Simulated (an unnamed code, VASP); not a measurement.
## One calculation of ScAlSbP3, two programs

```
CELL_PARAMETERS angstrom
4.81740 0.00000 0.00000
0.00000 4.81740 0.00000
0.00000 0.00000 5.36497
ATOMIC_POSITIONS crystal
Sc 0.00000 0.00000 0.00000
Al 0.50000 0.50000 0.50000
Sb 0.50000 0.50000 0.00000
P 0.00000 0.50000 0.50000
P 0.50000 0.00000 0.50000
P 0.00000 0.00000 0.50000
```

Alike in both runs: functional PBE; k mesh 4 × 4 × 2; occupations gaussian, width 0.1 eV; no spin polarisation.

The unnamed code relaxed the structure, and its values are those at the end. VASP's run is a single point on that final structure, the one shown.

```csv
,VASP,unnamed code
version,VASP 6.6.1,unnamed code
potentials or method,"VASP PAW PBE potentials, release 64 (Sc_sv, Al, Sb, P)","scalar-relativistic, plane waves, PAW"
plane-wave cutoff (eV),520,420
valence electrons in the cell,34,44
```

|  | VASP | unnamed code | unnamed code less VASP |
| --- | --- | --- | --- |
| gap on the k mesh at the Fermi level (eV) | none | none | - |
| pressure (GPa) | 0.0 | 0.0 | +0.01 |

A gap of «none» marks a metal or a gap that the smearing closes. With one functional, cell and mesh, what is left measures potentials, basis and numerics. VASP's potentials hold 34 valence electrons a cell and the unnamed code's 44, so a difference there can come from the potentials and not from the codes.

The k mesh is coarse, so the values compare programs but aren't converged. Neither program's run includes spin-orbit coupling.

How long it took:

|  | unnamed code | VASP |
| --- | --- | --- |
| wall time | 32 s | not given |
| run on | 1 thread | 1 core |
| processor | Intel Xeon 6975P-C (Granite Rapids) | Intel Xeon 6975P-C |
| launch command | `dft run input.yaml --threads 1 --pin off --max-ram 2560MiB --backend cpu --events-out ev --progress --plain --runs-dir out` | `mpirun -np 1 vasp_std > vasp.out` |

Each run was timed once on a shared host, so it is rough. The unnamed code's time covers its whole relaxation, of 14 steps. The unnamed code was a development build.
